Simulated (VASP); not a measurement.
# Mg4O in VASP: a series of runs

Runs on Mg4O. Level: LDA. Tasks: single point.

All numbers are computed with VASP 6.6.1; they aren't measurements. Logs are shortened: lines on timing, memory, paths and dates and some standing lists are left out, and cuts for length are marked.

## (1) The cell of the first run

The cell holds a slab with vacuum, 5 atoms: a = 3.147 Å, b = 5.039 Å, c = 20.585 Å, α = 90.00°, β = 90.00°, γ = 90.00°.

## (2) Single point, LDA

The input, INCAR:

```
SYSTEM = Mg4O
ALGO = Normal
DIPOL = 0.5 0.5 0.314
EDIFF = 1E-6
ENCUT = 520
IDIPOL = 3
ISIF = 2
ISMEAR = 0
LASPH = .True.
LCHARG = .False.
LDIPOL = .True.
LREAL = .False.
LWAVE = .False.
NBANDS = 15
NELM = 100
PREC = Accurate
SIGMA = 0.1
```

The input, KPOINTS:

```
k-points
0
Gamma
  8 5 1
  0 0 0
```

The input, POSCAR:

```
Mg4O
1.0
    3.1466128697      0.0000000000      0.0000000000
    0.0000000000      5.0388886589      0.0000000000
    0.0000000000      0.0000000000     20.5846139733
Mg O
4 1
Direct
    0.0000000000      0.7500000000      0.1943198937
    0.5000000000      0.2500000000      0.2384474589
    0.5000000000      0.7500000000      0.3306067122
    0.0000000000      0.2500000000      0.3684603453
    0.5000000000      0.7500000000      0.4398729063
```

Potentials or basis: VASP PAW LDA potentials, release 64 (Mg, O).

Command:

```console
$ cat potpaw_LDA.64/Mg/POTCAR potpaw_LDA.64/O/POTCAR > POTCAR
$ mpirun -np 1 vasp_std > vasp.out
```

OUTCAR:

```text
SYSTEM = Mg4O
   EDIFF = 1E-6
   ENCUT = 520
   ISIF = 2
   ISMEAR = 0
   LASPH = .True.
   LREAL = .False.
   NELM = 100
   PREC = Accurate

 ion  position               nearest neighbor table
   1  0.000  0.750  0.194-   2 3.11   2 3.11   2 3.11   2 3.11   3 3.22   3 3.22
   2  0.500  0.250  0.238-   4 3.10   4 3.10   1 3.11   1 3.11   1 3.11   1 3.11   3 3.15   3 3.15

   3  0.500  0.750  0.331-   5 2.25   4 3.07   4 3.07   4 3.07   4 3.07   2 3.15   2 3.15   1 3.22
                             1 3.22
   4  0.000  0.250  0.368-   3 3.07   3 3.07   3 3.07   3 3.07   2 3.10   2 3.10
   5  0.500  0.750  0.440-   3 2.25

  LATTYP: Found a simple orthorhombic cell.
 ALAT       =     3.1466128697
 B/A-ratio  =     1.6013691126
 C/A-ratio  =     6.5418323848

  Lattice vectors:

 A1 = (   3.1466128697,   0.0000000000,   0.0000000000)
 A2 = (   0.0000000000,   5.0388886589,   0.0000000000)
 A3 = (   0.0000000000,   0.0000000000,  20.5846139733)

Analysis of symmetry for initial positions (statically):
=====================================================================
 Subroutine PRICEL returns:
 Original cell was already a primitive cell.

 Routine SETGRP: Setting up the symmetry group for a
 simple orthorhombic supercell.

 Subroutine GETGRP returns: Found  4 space group operations
 (whereof  2 operations were pure point group operations)
 out of a pool of  8 trial point group operations.

The static configuration has the point symmetry C_1h.
 The point group associated with its full space group is C_2v.

Analysis of symmetry for dynamics (positions and initial velocities):
=====================================================================
 Subroutine PRICEL returns:
 Original cell was already a primitive cell.

 Routine SETGRP: Setting up the symmetry group for a
 simple orthorhombic supercell.

 Subroutine GETGRP returns: Found  4 space group operations
 (whereof  2 operations were pure point group operations)
 out of a pool of  8 trial point group operations.

The dynamic configuration has the point symmetry C_1h.
 The point group associated with its full space group is C_2v.

 Subroutine INISYM returns: Found  4 space group operations
 (whereof  2 operations are pure point group operations),
 and found     1 'primitive' translations

----------------------------------------------------------------------------------------

                                     Primitive cell

[... 106 lines left out ...]
     AMIX_MAG =   1.60;   BMIX_MAG =  1.00
  volume/ion in A,a.u.               =      65.28       440.50
  Fermi-wavevector in a.u.,A,eV,Ry     =   0.573074  1.082953  4.468338  0.328414
  Thomas-Fermi vector in A             =   1.614207
   LORBIT       =      0    0 simple, 1 ext, 2 COOP (PROOUT), +10 PAW based schemes
   GGA     = CA    functional components
   LHFCALC =     F    Hartree Fock is set to
   AEXX    =    0.0000 exact exchange contribution
   IVDW    =     0    specifies the selected vdW correction
   LEPSILON=     F    determine dielectric tensor
   LRPA    =     F    only Hartree local field effects (RPA)
 non-spin polarized calculation
 Gauss-broadening in eV      SIGMA  =   0.10
  energy-cutoff  :      520.00
  volume of cell :      326.38
 maximum number of plane-waves:      8852
 NGX is ok and might be reduce to    24

 number of electron      14.0000000 magnetization

 dipolmoment           0.000000      0.000000      0.346217 electrons x Angstroem

 Free energy of the ion-electron system (eV)
  ---------------------------------------------------
  ext. energy  EPLUGINS =         0.00000000
  ---------------------------------------------------
  free energy    TOTEN  =       -10.98465026 eV

  energy without entropy =      -10.95717689  energy(sigma->0) =      -10.97091357

 E-fermi :  -3.3340     XC(G=0):  -3.5134

 val. band max:       -3.3675001942   @ k =   0.1250   0.0000   0.0000
 cond. band min:      -3.3122153584   @ k =   0.3750   0.2000   0.0000
 fundamental gap:      0.0552848359
 Fermi energy:        -3.3340164169

 k-point     1 :       0.0000    0.0000    0.0000
  band No.  band energies     occupation
      1     -18.4045      2.00000
      2      -9.4918      2.00000
      3      -7.0971      2.00000
      4      -4.7442      2.00000
      5      -4.6092      2.00000
      6      -3.7582      2.00000
      7      -3.7001      2.00000
      8      -3.1695      0.01996
      9      -2.8760      0.00000
     10      -1.4790      0.00000
     11      -1.0856      0.00000
     12      -0.2520      0.00000
     13       0.5413      0.00000
     14       1.9286      0.00000
[... 239 lines left out ...]
      2      -5.1952      2.00000
      3      -5.1873      2.00000
      4      -4.5516      2.00000
      5      -4.5498      2.00000
      6      -4.1856      2.00000
      7      -3.6104      1.99991
      8      -3.5795      1.99948
      9      -2.1350      0.00000
     10      -1.9009      0.00000
     11      -1.1409      0.00000
     12      -0.9225      0.00000
     13       0.8555      0.00000
     14       1.2080      0.00000
     15       1.5660      0.00000

------------------------ aborting loop because EDIFF is reached ----------------------------------------

 vacuum level on the upper side and lower side of the slab       (xc-potential included)         1.919        -1.934

  FORCE on cell =-STRESS in cart. coord.  units (eV):
  Direction    XX          YY          ZZ          XY          YZ          ZX
  --------------------------------------------------------------------------------------
  -------------------------------------------------------------------------------------
  Total       -1.1751852     -3.9873445     -7.6120345      0.0000000      0.0000000      0.0000000
  in kB       -5.7689407    -19.5737277    -37.3671974      0.0000000      0.0000000      0.0000000
  external PRESSURE =     -20.9032886 kB  Pullay stress =       0.0000000 kB

 VOLUME and BASIS-vectors are now :
 -----------------------------------------------------------------------------
  energy-cutoff  :      520.00
  volume of cell :      326.38
      direct lattice vectors                 reciprocal lattice vectors
     3.146612870  0.000000000  0.000000000     0.317802043  0.000000000  0.000000000
     0.000000000  5.038888659  0.000000000     0.000000000  0.198456459  0.000000000
     0.000000000  0.000000000 20.584613973     0.000000000  0.000000000  0.048579973

 POSITION                                       TOTAL-FORCE (eV/Angst)
 -----------------------------------------------------------------------------------
      0.00000      3.77917      4.00000         0.000000      0.000000      0.287986
      1.57331      1.25972      4.90835         0.000000      0.000000     -0.016169
      1.57331      3.77917      6.80541         0.000000      0.000000      1.888841
      0.00000      1.25972      7.58461         0.000000      0.000000      1.349861
      1.57331      3.77917      9.05461         0.000000      0.000000     -3.510520
 -----------------------------------------------------------------------------------
    total drift:                                0.000000      0.000000      0.000510

  FREE ENERGIE OF THE ION-ELECTRON SYSTEM (eV)
  ---------------------------------------------------
  free  energy   TOTEN  =       -10.9846502573 eV

  energy  without entropy=      -10.9571768919  energy(sigma->0) =      -10.97091357

 vacuum level on the upper side and lower side of the slab         4.386         0.435
```

OSZICAR:

```text
N       E                     dE             d eps       ncg     rms          rms(c)
DAV:   1     0.683468445921E+02    0.68347E+02   -0.40091E+03   450   0.628E+02
DAV:   2     0.472715393838E+01   -0.63620E+02   -0.54590E+02   634   0.106E+02
DAV:   3    -0.153992937021E+02   -0.20126E+02   -0.19282E+02   587   0.610E+01
[... 17 lines left out ...]
DAV:  21    -0.109846263978E+02   -0.13560E-04   -0.84417E-05   555   0.284E-02    0.145E-02
DAV:  22    -0.109846435240E+02   -0.17126E-04   -0.42927E-06   527   0.984E-03    0.161E-02
DAV:  23    -0.109846485551E+02   -0.50311E-05   -0.58207E-06   534   0.984E-03    0.246E-03
DAV:  24    -0.109846499468E+02   -0.13917E-05   -0.30145E-07   437   0.312E-03    0.159E-03
DAV:  25    -0.109846502573E+02   -0.31044E-06   -0.25266E-07   407   0.251E-03
   1 F= -.10984650E+02 E0= -.10970914E+02  d E =-.274734E-01
```

stdout:

```text
POSCAR found type information on POSCAR MgO
 POSCAR found :  2 types and       5 ions
 scaLAPACK will be used
 LDA part: xc-table for (Slater(with rela. corr.)+CA(PZ))
 , standard interpolation
 POSCAR, INCAR and KPOINTS ok, starting setup
 FFT: planning ... GRIDC
 FFT: planning ... GRID_SOFT
 FFT: planning ... GRID
 WAVECAR not read
 entering main loop
```

It took 97 s on 1 thread of Intel Xeon 8481C, shared host; peak memory 0.33 GiB.

What came out:

```yaml
Free_energy: -10.9847 eV
Largest_force: 3.511 eV/Å
Band_gap_on_the_k_mesh: zero (bands 7 and 8 overlap by 0.54 eV)
```

Forces in eV/Å, atoms in the order of the input:
```
Mg   0.000  0.000  0.288
Mg   0.000  0.000 -0.016
Mg   0.000  0.000  1.889
Mg   0.000  0.000  1.350
O    0.000  0.000 -3.511
```

Levels at points of the mesh, in eV from the Fermi level:
```csv
k point,band 5,band 6,band 7,band 8,band 9,band 10
"(0.00, 0.00, 0.00)",-1.28,-0.42,-0.37,0.16,0.46,1.86
"(0.50, 0.00, 0.00)",-1.11,-0.67,0.17,0.52,2.67,2.84
```

## (3) Single point, LDA

The input, INCAR:

```
SYSTEM = Mg4O
PREC     = Accurate       ! precision mode
ENCUT    = 520            ! plane-wave cutoff, eV
EDIFF    = 1E-6           ! SCF threshold, eV
ISMEAR   = 0              ! smearing method
SIGMA    = 0.1            ! smearing width, eV
LREAL    = .False.        ! projectors in reciprocal space
LASPH    = .True.         ! aspherical terms in the spheres
NELM     = 60             ! most SCF steps
ALGO     = Normal         ! electronic algorithm
ISIF     = 2              ! what is computed and relaxed
LWAVE    = .False.        ! write WAVECAR
LCHARG   = .True.         ! write CHGCAR
LDIPOL   = .True.       
IDIPOL   = 3            
DIPOL    = 0.5 0.5 0.318
LELF     = .True.         ! ELF
LVHAR    = .True.       
LVACPOTAV= .True.       
NBANDS   = 15             ! bands
```

The input, KPOINTS:

```
regular mesh
0
Gamma
  8 5 1
  0 0 0
```

Edit POSCAR of step 2 so:

```diff
@@ -12,2 +12,2 @@
     0.0000000000      0.2500000000      0.3684603453
-    0.5000000000      0.7500000000      0.4398729063
+    0.5000000000      0.7500000000      0.4583332962
```

Potentials or basis: VASP PAW LDA potentials, release 64 (Mg, O).

Command:

```console
$ cat potpaw_LDA.64/Mg/POTCAR potpaw_LDA.64/O/POTCAR > POTCAR
$ mpirun -np 1 vasp_std > vasp.out
```

It took 2.2 min on 1 thread of Intel Xeon 8481C, shared host; peak memory 0.33 GiB.

It converged, with:

| Quantity | Value |
| --- | --- |
| Free energy | -9.7276 eV |
| Largest force | 2.994 eV/Å |
| Band gap on the k mesh | zero (bands 7 and 8 overlap by 0.43 eV) |

Forces on the atoms (eV/Å):
```
Mg   0.000  0.000  0.300
Mg   0.000  0.000 -0.007
Mg   0.000  0.000  1.446
Mg   0.000  0.000  1.256
O    0.000  0.000 -2.994
```

Levels at points of the mesh, in eV from the Fermi level:
```csv
k point,band 3,band 4,band 5,band 6,band 7,band 8,band 9,band 10,band 11,band 12
"(0.00, 0.00, 0.00)",-3.79,-1.14,-1.00,-0.37,-0.25,0.24,0.40,1.66,2.29,2.83
"(0.50, 0.00, 0.00)",-2.45,-1.24,-0.88,-0.27,0.16,0.33,2.63,2.87,3.07,3.13
```

The gap in the log of VASP goes by the Fermi energy; the results here count the filled bands.